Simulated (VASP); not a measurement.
# CaHfTe3 (P6_3/mmc) in VASP: a series of runs

CaHfTe3 is run at these levels: PBE; tasks: single point, relaxation of cell and atoms.

Program: VASP 6.6.1. These are calculated values, not measurements. Logs are shortened: lines on timing, memory, paths and dates and some standing lists are left out, and cuts for length are marked.

### Step 1. The cell of the first run

Symmetry: P6_3/mmc, No. 194, hexagonal system. The conventional cell has a = 7.665 Å, b = 7.665 Å, c = 6.453 Å, α = 90.00°, β = 90.00°, γ = 120.00°. Within 5.0 Å of Ca (site symmetry -6m2) lie 12 Te at 3.82 to 3.84 Å and 6 Hf at 4.71 Å. Within 3.8 Å of Hf (site symmetry -3m) lie 6 Te at 2.88 Å and 2 Hf at 3.23 Å. Within 4.2 Å of Te (site symmetry mm2) lie 2 Hf at 2.88 Å and 8 Te at 3.54 to 4.13 Å and 4 Ca at 3.82 to 3.84 Å.

### Step 2. Single point, PBE

Contents of INCAR:

```
SYSTEM = CaHfTe3
PREC = Accurate ; ENCUT = 500
EDIFF = 1E-6 ; ISMEAR = 0
SIGMA = 0.1 ; LREAL = .False.
LASPH = .True. ; NELM = 120
ALGO = Normal ; ISIF = 2
LWAVE = .False. ; LCHARG = .False.
GGA = PE ; NBANDS = 49
GGA_COMPAT = .False.
```

Contents of KPOINTS:

```
regular mesh
0
Gamma
  6 6 6
  0 0 0
```

Contents of POSCAR:

```
CaHfTe3
1.0
    7.6648255879      0.0000000000      0.0000000000
   -3.8324127940      6.6379336747      0.0000000000
    0.0000000000      0.0000000000      6.4532871239
Ca Hf Te
2 2 6
Direct
    0.3333333333      0.6666666667      0.7500000000
    0.6666666667      0.3333333333      0.2500000000
    0.0000000000      0.0000000000      0.5000000000
    0.0000000000      0.0000000000      0.0000000000
    0.1794692042      0.3589384083      0.2500000000
    0.8205307958      0.1794692042      0.7500000000
    0.8205307958      0.6410615917      0.7500000000
    0.1794692042      0.8205307958      0.2500000000
    0.6410615917      0.8205307958      0.2500000000
    0.3589384083      0.1794692042      0.7500000000
```

Potentials or basis: VASP PAW PBE potentials, release 64 (Ca_sv, Hf_pv, Te).

Launch:

```console
$ cat potpaw_PBE.64/Ca_sv/POTCAR potpaw_PBE.64/Hf_pv/POTCAR potpaw_PBE.64/Te/POTCAR > POTCAR
$ mpirun -np 1 vasp_std > vasp.out
```

OUTCAR:

```text
SYSTEM = CaHfTe3
   PREC = Accurate
   ENCUT = 500
   EDIFF = 1E-6
   ISMEAR = 0
   LREAL = .False.
   LASPH = .True.
   NELM = 120
   ISIF = 2
   GGA = PE

 ion  position               nearest neighbor table
   1  0.333  0.667  0.750-
   2  0.667  0.333  0.250-
   3  0.000  0.000  0.500-   9 2.88  10 2.88   5 2.88   7 2.88   6 2.88   8 2.88   4 3.23   4 3.23

   4  0.000  0.000  0.000-   9 2.88  10 2.88   5 2.88   7 2.88   6 2.88   8 2.88   3 3.23   3 3.23

   5  0.179  0.359  0.250-   3 2.88   4 2.88   9 3.54   8 3.54
   6  0.821  0.179  0.750-   3 2.88   4 2.88  10 3.54   7 3.54
   7  0.821  0.641  0.750-   3 2.88   4 2.88  10 3.54   6 3.54
   8  0.179  0.821  0.250-   3 2.88   4 2.88   9 3.54   5 3.54
   9  0.641  0.821  0.250-   3 2.88   4 2.88   5 3.54   8 3.54
  10  0.359  0.179  0.750-   3 2.88   4 2.88   7 3.54   6 3.54

  LATTYP: Found a hexagonal cell.
 ALAT       =     7.6648255879
 C/A-ratio  =     0.8419352861

  Lattice vectors:

 A1 = (   7.6648255879,   0.0000000000,   0.0000000000)
 A2 = (  -3.8324127940,   6.6379336747,   0.0000000000)
 A3 = (   0.0000000000,   0.0000000000,   6.4532871239)

Analysis of symmetry for initial positions (statically):
=====================================================================
 Subroutine PRICEL returns:
 Original cell was already a primitive cell.

 Routine SETGRP: Setting up the symmetry group for a
 hexagonal supercell.

 Subroutine GETGRP returns: Found 24 space group operations
 (whereof 12 operations were pure point group operations)
 out of a pool of 24 trial point group operations.

The static configuration has the point symmetry D_3d.
 The point group associated with its full space group is D_6h.

Analysis of symmetry for dynamics (positions and initial velocities):
=====================================================================
 Subroutine PRICEL returns:
 Original cell was already a primitive cell.

 Routine SETGRP: Setting up the symmetry group for a
 hexagonal supercell.

 Subroutine GETGRP returns: Found 24 space group operations
 (whereof 12 operations were pure point group operations)
 out of a pool of 24 trial point group operations.

The dynamic configuration has the point symmetry D_3d.
 The point group associated with its full space group is D_6h.

 Subroutine INISYM returns: Found 24 space group operations
 (whereof 12 operations are pure point group operations),
 and found     1 'primitive' translations

----------------------------------------------------------------------------------------

                                     Primitive cell

  volume of cell :     328.3342

  direct lattice vectors                    reciprocal lattice vectors
     7.664825588  0.000000000  0.000000000     0.130466113  0.075324645  0.000000000
    -3.832412794  6.637933675  0.000000000     0.000000000  0.150649291  0.000000000
     0.000000000  0.000000000  6.453287124     0.000000000  0.000000000  0.154959787

  length of vectors
     7.664825588  7.664825588  6.453287124     0.150649291  0.150649291  0.154959787

  position of ions in fractional coordinates (direct lattice)
     0.333333333  0.666666667  0.750000000
     0.666666667  0.333333333  0.250000000
     0.000000000  0.000000000  0.500000000
     0.000000000  0.000000000  0.000000000
     0.179469204  0.358938408  0.250000000
     0.820530796  0.179469204  0.750000000
     0.820530796  0.641061592  0.750000000
     0.179469204  0.820530796  0.250000000
     0.641061592  0.820530796  0.250000000
     0.358938408  0.179469204  0.750000000

  ion indices of the primitive-cell ions
   primitive index   ion index
                 1           1
                 2           2
                 3           3
                 4           4
                 5           5
                 6           6
                 7           7
                 8           8
                 9           9
                10          10

----------------------------------------------------------------------------------------

 KPOINTS: regular mesh

Automatic generation of k-mesh.
 Grid dimensions read from file:
 generate k-points for:    6    6    6

 Generating k-lattice:

  Cartesian coordinates                     Fractional coordinates (reciprocal lattice)
     0.021744352  0.012554108  0.000000000     0.166666667  0.000000000  0.000000000
     0.000000000  0.025108215  0.000000000     0.000000000  0.166666667  0.000000000
     0.000000000  0.000000000  0.025826631     0.000000000  0.000000000  0.166666667

  Length of vectors
     0.025108215  0.025108215  0.025826631

  Shift w.r.t. Gamma in fractional coordinates (k-lattice)
     0.000000000  0.000000000  0.000000000

 Subroutine IBZKPT returns following result:
 ===========================================

 Found     28 irreducible k-points:

 Following reciprocal coordinates:
            Coordinates               Weight
  0.000000  0.000000  0.000000      1.000000
  0.166667 -0.000000  0.000000      6.000000
  0.333333 -0.000000  0.000000      6.000000
  0.500000  0.000000  0.000000      3.000000
  0.166667  0.166667  0.000000      6.000000
  0.333333  0.166667  0.000000     12.000000
[... 16 lines left out ...]
  0.166667 -0.000000  0.500000      6.000000
  0.333333 -0.000000  0.500000      6.000000
 [... further k-points ...]
   k-points           NKPTS =     28   k-points in BZ     NKDIM =     28   number of bands    NBANDS=     49
   number of dos      NEDOS =    301   number of ions     NIONS =     10
   total plane-waves  NPLWV = 150528
   dimension x,y,z NGX =    56 NGY =   56 NGZ =   48
   dimension x,y,z NGXF=   112 NGYF=  112 NGZF=   96
   ions per type =               2   2   6
   NGX,Y,Z   is equivalent  to a cutoff of  12.15, 12.15, 12.37 a.u.
   NGXF,Y,Z  is equivalent  to a cutoff of  24.29, 24.29, 24.73 a.u.
 SYSTEM =  CaHfTe3
   PREC   = accura    normal or accurate (medium, high low for compatibility)
   ISTART =      0    job   : 0-new  1-cont  2-samecut
   ICHARG =      2    charge: 1-file 2-atom 10-const
   ISPIN  =      1    spin polarized calculation?
   LNONCOLLINEAR =      F non collinear calculations
   LSORBIT =      F    spin-orbit coupling
   LASPH  =      T    aspherical Exc in radial PAW
   ENCUT  =  500.0 eV  36.75 Ry    6.06 a.u.  13.97 13.97 11.77*2*pi/ulx,y,z
   NELM   =    120;   NELMIN=  2; NELMDL= -5     # of ELM steps
   EDIFF  = 0.1E-05   stopping-criterion for ELM
   LREAL  =      F    real-space projection
   EDIFFG = 0.1E-04   stopping-criterion for IOM
   NSW    =      0    number of steps for IOM
   IBRION =     -1    ionic relax: 0-MD 1-quasi-New 2-CG
   NFREE  =      0    steps in history (QN), initial steepest desc. (CG)
   ISIF   =      2    stress and relaxation
   ISYM   =      2    0-nonsym 1-usesym 2-fastsym
   POTIM  = 0.5000    time-step for ionic-motion
   TEBEG  =    0.0;   TEEND  =   0.0 temperature during run
   PSTRESS=    0.0 pullay stress
   NELECT =      76.0000    total number of electrons
   NUPDOWN=      -1.0000    fix difference up-down
   EMIN   =  10.00;   EMAX   =-10.00  energy-range for DOS
   EFERMI =   0.00;   METHOD = LEGACY
   ISMEAR =     0;   SIGMA  =   0.10  broadening in eV -4-tet -1-fermi 0-gaus
   EFERMI_NEDOS =   21; number of points for ismear=-14 and -15
   IALGO  =     38    algorithm
   IMIX   =      4    mixing-type and parameters
     AMIX     =   0.40;   BMIX     =  1.00
     AMIX_MAG =   1.60;   BMIX_MAG =  1.00
  volume/ion in A,a.u.               =      32.83       221.57
  Fermi-wavevector in a.u.,A,eV,Ry     =   1.005173  1.899501 13.746945  1.010372
  Thomas-Fermi vector in A             =   2.137835
   LORBIT       =      0    0 simple, 1 ext, 2 COOP (PROOUT), +10 PAW based schemes
   GGA     = PE    functional components
   LHFCALC =     F    Hartree Fock is set to
   AEXX    =    0.0000 exact exchange contribution
   IVDW    =     0    specifies the selected vdW correction
   LEPSILON=     F    determine dielectric tensor
   LRPA    =     F    only Hartree local field effects (RPA)
 non-spin polarized calculation
 Gauss-broadening in eV      SIGMA  =   0.10
  energy-cutoff  :      500.00
  volume of cell :      328.33
 maximum number of plane-waves:      8373
 NGX is ok and might be reduce to    56

 number of electron      76.0000003 magnetization

 Free energy of the ion-electron system (eV)
  ---------------------------------------------------
  ext. energy  EPLUGINS =         0.00000000
  ---------------------------------------------------
  free energy    TOTEN  =       -50.69214118 eV

  energy without entropy =      -50.67405825  energy(sigma->0) =      -50.68309972

 E-fermi :   4.8720     XC(G=0):  -9.0091

 val. band max:        4.8602365460   @ k =   0.0000   0.0000   0.0000
 cond. band min:       4.9129335645   @ k =   0.1667  -0.0000   0.3333
 fundamental gap:      0.0526970186
 Fermi energy:         4.8719820255

 k-point     1 :       0.0000    0.0000    0.0000
  band No.  band energies     occupation
      1     -38.2104      2.00000
      2     -38.2103      2.00000
      3     -26.5349      2.00000
      4     -26.5112      2.00000
      5     -26.5112      2.00000
      6     -26.4647      2.00000
[... 41 lines left out ...]
     48       7.0477      0.00000
     49       7.2007      0.00000

 k-point     2 :       0.1667   -0.0000    0.0000
  band No.  band energies     occupation
      1     -38.2104      2.00000
      2     -38.2103      2.00000
      3     -26.5350      2.00000
      4     -26.5112      2.00000
      5     -26.5112      2.00000
      6     -26.4647      2.00000
[... 41 lines left out ...]
     48       7.1016      0.00000
     49       7.2491      0.00000

 k-point     3 :       0.3333   -0.0000    0.0000
  band No.  band energies     occupation
      1     -38.2103      2.00000
      2     -38.2103      2.00000
      3     -26.5350      2.00000
      4     -26.5112      2.00000
      5     -26.5112      2.00000
      6     -26.4647      2.00000
[... 41 lines left out ...]
     48       7.1519      0.00000
     49       7.2061      0.00000

 k-point     4 :       0.5000    0.0000    0.0000
  band No.  band energies     occupation
      1     -38.2103      2.00000
      2     -38.2103      2.00000
      3     -26.5350      2.00000
      4     -26.5112      2.00000
      5     -26.5112      2.00000
      6     -26.4647      2.00000
[... 977 lines left out ...]
     48       6.8553      0.00000
     49       6.8553      0.00000

 k-point    23 :       0.1667   -0.0000    0.5000
  band No.  band energies     occupation
      1     -38.2103      2.00000
      2     -38.2103      2.00000
      3     -26.4880      2.00000
      4     -26.4880      2.00000
      5     -26.4880      2.00000
      6     -26.4880      2.00000
[... 41 lines left out ...]
     48       6.9635      0.00000
     49       6.9723      0.00000

 k-point    24 :       0.3333   -0.0000    0.5000
  band No.  band energies     occupation
      1     -38.2103      2.00000
      2     -38.2103      2.00000
      3     -26.4880      2.00000
      4     -26.4880      2.00000
      5     -26.4880      2.00000
      6     -26.4880      2.00000
[... 41 lines left out ...]
     48       7.0461      0.00000
     49       7.2240      0.00000

 [... further k-points ...]
[... 5 lines left out ...]
  --------------------------------------------------------------------------------------
  -------------------------------------------------------------------------------------
  Total       -0.1876558     -0.1876558     -0.2497867      0.0000000      0.0000000      0.0000000
  in kB       -0.9157067     -0.9157067     -1.2188875      0.0000000      0.0000000      0.0000000
  external PRESSURE =      -1.0167669 kB  Pullay stress =       0.0000000 kB

 VOLUME and BASIS-vectors are now :
 -----------------------------------------------------------------------------
  energy-cutoff  :      500.00
  volume of cell :      328.33
      direct lattice vectors                 reciprocal lattice vectors
     7.664825588  0.000000000  0.000000000     0.130466113  0.075324645  0.000000000
    -3.832412794  6.637933675  0.000000000     0.000000000  0.150649291  0.000000000
     0.000000000  0.000000000  6.453287124     0.000000000  0.000000000  0.154959787

 POSITION                                       TOTAL-FORCE (eV/Angst)
 -----------------------------------------------------------------------------------
     -0.00000      4.42529      4.83997        -0.000000      0.000000      0.000000
      3.83241      2.21264      1.61332         0.000000      0.000000      0.000000
      0.00000      0.00000      3.22664         0.000000      0.000000      0.000000
      0.00000      0.00000      0.00000        -0.000000      0.000000      0.000000
      0.00000      2.38261      1.61332         0.000000     -0.022434      0.000000
      5.60143      1.19130      4.83997         0.019429     -0.011217      0.000000
      3.83241      4.25532      4.83997        -0.000000      0.022434      0.000000
     -1.76901      5.44663      1.61332        -0.019429      0.011217     -0.000000
      1.76901      5.44663      1.61332         0.019429      0.011217      0.000000
      2.06340      1.19130      4.83997        -0.019429     -0.011217     -0.000000
 -----------------------------------------------------------------------------------
    total drift:                               -0.000000      0.000000      0.000000

  FREE ENERGIE OF THE ION-ELECTRON SYSTEM (eV)
  ---------------------------------------------------
  free  energy   TOTEN  =       -50.6921411844 eV

  energy  without entropy=      -50.6740582507  energy(sigma->0) =      -50.68309972
```

Run time: 9.6 min. Hardware: 1 thread of Oxide Virtual Turin-like, shared host; peak memory 0.59 GiB.

Results:

- Free energy: -50.6921 eV
- Pressure: -0.1 GPa
- Largest force: 0.022 eV/Å
- Band gap on the k mesh: zero (bands 38 and 39 overlap by 0.36 eV)

Forces in eV/Å, atoms in the order of the input:
```
Ca   0.000  0.000  0.000
Ca   0.000  0.000  0.000
Hf   0.000  0.000  0.000
Hf   0.000  0.000  0.000
Te   0.000 -0.022  0.000
Te   0.019 -0.011  0.000
Te   0.000  0.022  0.000
Te  -0.019  0.011  0.000
Te   0.019  0.011  0.000
Te  -0.019 -0.011  0.000
```

Levels at points of the mesh, in eV from the Fermi level:
```csv
k point,band 36,band 37,band 38,band 39,band 40,band 41
"(0.00, 0.00, 0.00)",-0.80,-0.01,-0.01,0.55,0.64,0.64
"(0.50, 0.00, 0.00)",-0.57,-0.27,-0.26,-0.26,1.11,1.58
"(0.00, 0.00, 0.50)",-0.12,-0.12,-0.12,0.61,0.61,1.23
"(0.50, 0.00, 0.50)",-1.40,-0.23,-0.23,1.04,1.04,1.73
```

Caveat: spin-orbit coupling is left out, which moves the levels of the heavy elements.

(Continued in part 2 of 2.)

The gap in the log of VASP goes by the Fermi energy; the results here count the filled bands.